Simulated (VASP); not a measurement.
# NdTl2P3 (P4/mmm) in VASP: single point with PBE

Aim: the single point of NdTl2P3 with PBE.

Everything below comes from runs of VASP 6.6.1. Logs are shortened: lines on timing, memory, paths and dates and some standing lists are left out, and cuts for length are marked.

## 1. The cell of the first run

The structure is tetragonal, space group P4/mmm (No. 123). Conventional cell: a = 5.185 Å, b = 5.185 Å, c = 9.712 Å, α = 90.00°, β = 90.00°, γ = 90.00°. Nd (site symmetry 4/mmm) has 4 P at 2.59 Å and 2 Tl at 3.29 Å within 3.4 Å. Within 4.2 Å of Tl (site symmetry 4mm) lie 1 Tl at 3.12 Å and 1 Nd at 3.29 Å and 8 P at 3.99 to 4.19 Å. P (site symmetry 4/mmm) has 8 Tl at 3.99 Å and 4 P at 5.18 Å within 5.2 Å. P (site symmetry mmm) has 2 Nd at 2.59 Å within 3.4 Å.

The cell was generated, and may not be a known phase.

## 2. Single point, PBE

INCAR

```
SYSTEM = NdTl2P3
ALGO = Normal
EDIFF = 1E-6
ENCUT = 500
GGA = PE
GGA_COMPAT = .FALSE.
ISIF = 2
ISMEAR = 0
LASPH = .TRUE.
LCHARG = .FALSE.
LMAXMIX = 6
LREAL = .FALSE.
LWAVE = .FALSE.
NBANDS = 35
NELM = 200
PREC = Accurate
SIGMA = 0.2
```

KPOINTS

```
k-points
0
G
  4 4 2
  0 0 0
```

POSCAR

```
NdTl2P3
1.0
    5.1847034709      0.0000000000      0.0000000000
    0.0000000000      5.1847034709      0.0000000000
    0.0000000000      0.0000000000      9.7115949969
Nd Tl P
1 2 3
Direct
    0.5000000000      0.5000000000      0.0000000000
    0.5000000000      0.5000000000      0.3391473019
    0.5000000000      0.5000000000      0.6608526981
    0.0000000000      0.0000000000      0.5000000000
    0.5000000000      0.0000000000      0.0000000000
    0.0000000000      0.5000000000      0.0000000000
```

Potentials or basis: VASP PAW PBE potentials, release 64 (Nd_3, Tl_d, P), 4f in core.

Command:

```
$ cat potpaw_PBE.64/Nd_3/POTCAR potpaw_PBE.64/Tl_d/POTCAR potpaw_PBE.64/P/POTCAR > POTCAR
$ mpirun -np 1 vasp_std > vasp.out
```

OUTCAR:

```text
SYSTEM = NdTl2P3
   EDIFF = 1E-6
   ENCUT = 500
   GGA = PE
   ISIF = 2
   ISMEAR = 0
   LASPH = .TRUE.
   LREAL = .FALSE.
   NELM = 200
   PREC = Accurate

 ion  position               nearest neighbor table
   1  0.500  0.500  0.000-   5 2.59   6 2.59   5 2.59   6 2.59   2 3.29   3 3.29
   2  0.500  0.500  0.339-   3 3.12   1 3.29
   3  0.500  0.500  0.661-   2 3.12   1 3.29
   4  0.000  0.000  0.500-
   5  0.500  0.000  0.000-   1 2.59   1 2.59
   6  0.000  0.500  0.000-   1 2.59   1 2.59

  LATTYP: Found a simple tetragonal cell.
 ALAT       =     5.1847034709
 C/A-ratio  =     1.8731244808

  Lattice vectors:

 A1 = (   5.1847034709,   0.0000000000,   0.0000000000)
 A2 = (   0.0000000000,   5.1847034709,   0.0000000000)
 A3 = (   0.0000000000,   0.0000000000,   9.7115949969)

Analysis of symmetry for initial positions (statically):
=====================================================================
 Subroutine PRICEL returns:
 Original cell was already a primitive cell.

 Routine SETGRP: Setting up the symmetry group for a
 simple tetragonal supercell.

 Subroutine GETGRP returns: Found 16 space group operations
 (whereof 16 operations were pure point group operations)
 out of a pool of 16 trial point group operations.

The static configuration has the point symmetry D_4h.

Analysis of symmetry for dynamics (positions and initial velocities):
=====================================================================
 Subroutine PRICEL returns:
 Original cell was already a primitive cell.

 Routine SETGRP: Setting up the symmetry group for a
 simple tetragonal supercell.

 Subroutine GETGRP returns: Found 16 space group operations
 (whereof 16 operations were pure point group operations)
 out of a pool of 16 trial point group operations.

The dynamic configuration has the point symmetry D_4h.

 Subroutine INISYM returns: Found 16 space group operations
 (whereof 16 operations are pure point group operations),
 and found     1 'primitive' translations

----------------------------------------------------------------------------------------

                                     Primitive cell

  volume of cell :     261.0588

  direct lattice vectors                    reciprocal lattice vectors
     5.184703471  0.000000000  0.000000000     0.192875061  0.000000000  0.000000000
     0.000000000  5.184703471  0.000000000     0.000000000  0.192875061  0.000000000
     0.000000000  0.000000000  9.711594997     0.000000000  0.000000000  0.102969698

  length of vectors
     5.184703471  5.184703471  9.711594997     0.192875061  0.192875061  0.102969698

  position of ions in fractional coordinates (direct lattice)
     0.500000000  0.500000000  0.000000000
     0.500000000  0.500000000  0.339147302
     0.500000000  0.500000000  0.660852698
     0.000000000  0.000000000  0.500000000
     0.500000000  0.000000000  0.000000000
     0.000000000  0.500000000  0.000000000

  ion indices of the primitive-cell ions
   primitive index   ion index
                 1           1
                 2           2
                 3           3
                 4           4
                 5           5
                 6           6

----------------------------------------------------------------------------------------

 KPOINTS: k-points

Automatic generation of k-mesh.
 Grid dimensions read from file:
 generate k-points for:    4    4    2

 Generating k-lattice:

  Cartesian coordinates                     Fractional coordinates (reciprocal lattice)
     0.048218765  0.000000000  0.000000000     0.250000000  0.000000000  0.000000000
     0.000000000  0.048218765  0.000000000     0.000000000  0.250000000  0.000000000
     0.000000000  0.000000000  0.051484849     0.000000000  0.000000000  0.500000000

  Length of vectors
     0.048218765  0.048218765  0.051484849

  Shift w.r.t. Gamma in fractional coordinates (k-lattice)
     0.000000000  0.000000000  0.000000000

 Subroutine IBZKPT returns following result:
 ===========================================

 Found     12 irreducible k-points:

 Following reciprocal coordinates:
            Coordinates               Weight
  0.000000  0.000000  0.000000      1.000000
  0.250000  0.000000  0.000000      4.000000
  0.500000  0.000000  0.000000      2.000000
  0.250000  0.250000  0.000000      4.000000
  0.500000  0.250000  0.000000      4.000000
  0.500000  0.500000  0.000000      1.000000
  0.000000  0.000000  0.500000      1.000000
  0.250000  0.000000  0.500000      4.000000
  0.500000  0.000000  0.500000      2.000000
  0.250000  0.250000  0.500000      4.000000
  0.500000  0.250000  0.500000      4.000000
  0.500000  0.500000  0.500000      1.000000
   k-points           NKPTS =     12   k-points in BZ     NKDIM =     12   number of bands    NBANDS=     35
   number of dos      NEDOS =    301   number of ions     NIONS =      6
   total plane-waves  NPLWV = 115200
   dimension x,y,z NGX =    40 NGY =   40 NGZ =   72
   dimension x,y,z NGXF=    80 NGYF=   80 NGZF=  144
   ions per type =               1   2   3
   NGX,Y,Z   is equivalent  to a cutoff of  12.83, 12.83, 12.33 a.u.
   NGXF,Y,Z  is equivalent  to a cutoff of  25.65, 25.65, 24.65 a.u.
 SYSTEM =  NdTl2P3
   PREC   = accura    normal or accurate (medium, high low for compatibility)
   ISTART =      0    job   : 0-new  1-cont  2-samecut
   ICHARG =      2    charge: 1-file 2-atom 10-const
   ISPIN  =      1    spin polarized calculation?
   LNONCOLLINEAR =      F non collinear calculations
   LSORBIT =      F    spin-orbit coupling
   LASPH  =      T    aspherical Exc in radial PAW
   ENCUT  =  500.0 eV  36.75 Ry    6.06 a.u.   9.45  9.45 17.71*2*pi/ulx,y,z
   NELM   =    200;   NELMIN=  2; NELMDL= -5     # of ELM steps
   EDIFF  = 0.1E-05   stopping-criterion for ELM
   LREAL  =      F    real-space projection
   EDIFFG = 0.1E-04   stopping-criterion for IOM
   NSW    =      0    number of steps for IOM
   IBRION =     -1    ionic relax: 0-MD 1-quasi-New 2-CG
   NFREE  =      0    steps in history (QN), initial steepest desc. (CG)
   ISIF   =      2    stress and relaxation
   ISYM   =      2    0-nonsym 1-usesym 2-fastsym
   POTIM  = 0.5000    time-step for ionic-motion
   TEBEG  =    0.0;   TEEND  =   0.0 temperature during run
   PSTRESS=    0.0 pullay stress
   NELECT =      52.0000    total number of electrons
   NUPDOWN=      -1.0000    fix difference up-down
   EMIN   =  10.00;   EMAX   =-10.00  energy-range for DOS
   EFERMI =   0.00;   METHOD = LEGACY
   ISMEAR =     0;   SIGMA  =   0.20  broadening in eV -4-tet -1-fermi 0-gaus
   EFERMI_NEDOS =   21; number of points for ismear=-14 and -15
   IALGO  =     38    algorithm
   IMIX   =      4    mixing-type and parameters
     AMIX     =   0.40;   BMIX     =  1.00
     AMIX_MAG =   1.60;   BMIX_MAG =  1.00
  volume/ion in A,a.u.               =      43.51       293.62
  Fermi-wavevector in a.u.,A,eV,Ry     =   0.956085  1.806739 12.437064  0.914098
  Thomas-Fermi vector in A             =   2.084981
   LORBIT       =      0    0 simple, 1 ext, 2 COOP (PROOUT), +10 PAW based schemes
   GGA     = PE    functional components
   LHFCALC =     F    Hartree Fock is set to
   AEXX    =    0.0000 exact exchange contribution
   IVDW    =     0    specifies the selected vdW correction
   LEPSILON=     F    determine dielectric tensor
   LRPA    =     F    only Hartree local field effects (RPA)
 non-spin polarized calculation
 Gauss-broadening in eV      SIGMA  =   0.20
  energy-cutoff  :      500.00
  volume of cell :      261.06
 maximum number of plane-waves:      6644
 NGX is ok and might be reduce to    40

 number of electron      51.9999993 magnetization

 Free energy of the ion-electron system (eV)
  ---------------------------------------------------
  ext. energy  EPLUGINS =         0.00000000
  ---------------------------------------------------
  free energy    TOTEN  =       -19.77720863 eV

  energy without entropy =      -19.56708211  energy(sigma->0) =      -19.67214537

 E-fermi :   0.7058     XC(G=0):  -7.3084

 val. band max:        0.7027182454   @ k =   0.2500   0.2500   0.0000
 cond. band min:       0.7375267317   @ k =   0.5000   0.0000   0.5000
 fundamental gap:      0.0348084862
 Fermi energy:         0.7058322756

 k-point     1 :       0.0000    0.0000    0.0000
  band No.  band energies     occupation
      1     -35.9202      2.00000
      2     -17.3791      2.00000
      3     -17.3791      2.00000
      4     -17.3169      2.00000
      5     -11.0557      2.00000
      6     -10.7841      2.00000
[... 27 lines left out ...]
     34       4.0613      0.00000
     35       5.2070      0.00000

 k-point     2 :       0.2500    0.0000    0.0000
  band No.  band energies     occupation
      1     -35.9194      2.00000
      2     -17.4442      2.00000
      3     -17.3775      2.00000
      4     -17.3152      2.00000
      5     -11.0551      2.00000
      6     -10.7875      2.00000
[... 27 lines left out ...]
     34       4.2719      0.00000
     35       4.9918      0.00000

 k-point     3 :       0.5000    0.0000    0.0000
  band No.  band energies     occupation
      1     -35.9187      2.00000
      2     -17.5071      2.00000
      3     -17.3759      2.00000
      4     -17.3136      2.00000
      5     -11.0545      2.00000
      6     -10.7909      2.00000
[... 27 lines left out ...]
     34       5.5271      0.00000
     35       5.8463      0.00000
[... 267 lines left out ...]
 k-point    11 :       0.5000    0.2500    0.5000
  band No.  band energies     occupation
      1     -35.9179      2.00000
      2     -17.5051      2.00000
      3     -17.4407      2.00000
      4     -17.3127      2.00000
      5     -11.0178      2.00000
      6     -10.7924      2.00000
[... 27 lines left out ...]
     34       3.5923      0.00000
     35       4.9206      0.00000

 k-point    12 :       0.5000    0.5000    0.5000
  band No.  band energies     occupation
      1     -35.9171      2.00000
      2     -17.5032      2.00000
      3     -17.5032      2.00000
      4     -17.3110      2.00000
      5     -11.0172      2.00000
      6     -10.7911      2.00000
[... 27 lines left out ...]
     34       4.1082      0.00000
     35       5.7109      0.00000

------------------------ aborting loop because EDIFF is reached ----------------------------------------

  FORCE on cell =-STRESS in cart. coord.  units (eV):
  Direction    XX          YY          ZZ          XY          YZ          ZX
  --------------------------------------------------------------------------------------
  -------------------------------------------------------------------------------------
  Total        0.1439827      0.1439827      0.4652409      0.0000000      0.0000000      0.0000000
  in kB        0.8836546      0.8836546      2.8552890      0.0000000      0.0000000      0.0000000
  external PRESSURE =       1.5408661 kB  Pullay stress =       0.0000000 kB

 VOLUME and BASIS-vectors are now :
 -----------------------------------------------------------------------------
  energy-cutoff  :      500.00
  volume of cell :      261.06
      direct lattice vectors                 reciprocal lattice vectors
     5.184703471  0.000000000  0.000000000     0.192875061  0.000000000  0.000000000
     0.000000000  5.184703471  0.000000000     0.000000000  0.192875061  0.000000000
     0.000000000  0.000000000  9.711594997     0.000000000  0.000000000  0.102969698

 POSITION                                       TOTAL-FORCE (eV/Angst)
 -----------------------------------------------------------------------------------
      2.59235      2.59235      0.00000         0.000000      0.000000      0.000000
      2.59235      2.59235      3.29366         0.000000      0.000000     -0.018258
      2.59235      2.59235      6.41793         0.000000     -0.000000      0.018258
      0.00000      0.00000      4.85580         0.000000      0.000000      0.000000
      2.59235      0.00000      0.00000         0.000000      0.000000      0.000000
      0.00000      2.59235      0.00000         0.000000      0.000000      0.000000
 -----------------------------------------------------------------------------------
    total drift:                               -0.000000     -0.000000      0.000000

  FREE ENERGIE OF THE ION-ELECTRON SYSTEM (eV)
  ---------------------------------------------------
  free  energy   TOTEN  =       -19.7772086272 eV

  energy  without entropy=      -19.5670821149  energy(sigma->0) =      -19.67214537
```

It took 2.3 min on 1 thread of Intel Xeon Platinum 8488C (Sapphire Rapids), shared host; peak memory 0.38 GiB.

What came out:

| Item | Value |
| --- | --- |
| Free energy | -19.7772 eV |
| Pressure | 0.2 GPa |
| Largest force | 0.018 eV/Å |
| Band gap on the k mesh | zero (bands 26 and 27 overlap by 0.39 eV) |

Forces on the atoms (eV/Å):
```
Nd   0.000  0.000  0.000
Tl   0.000  0.000 -0.018
Tl   0.000  0.000  0.018
P    0.000  0.000  0.000
P    0.000  0.000  0.000
P    0.000  0.000  0.000
```

Stress tensor (GPa, compression positive):
```
0.09 0.00 0.00
0.00 0.09 0.00
0.00 0.00 0.29
```

Caveat: spin-orbit coupling is left out, which moves the levels of the heavy elements; the 4f electrons are frozen in the core, so they carry no moment and show no levels.

The gap in the log of VASP goes by the Fermi energy; the results here count the filled bands.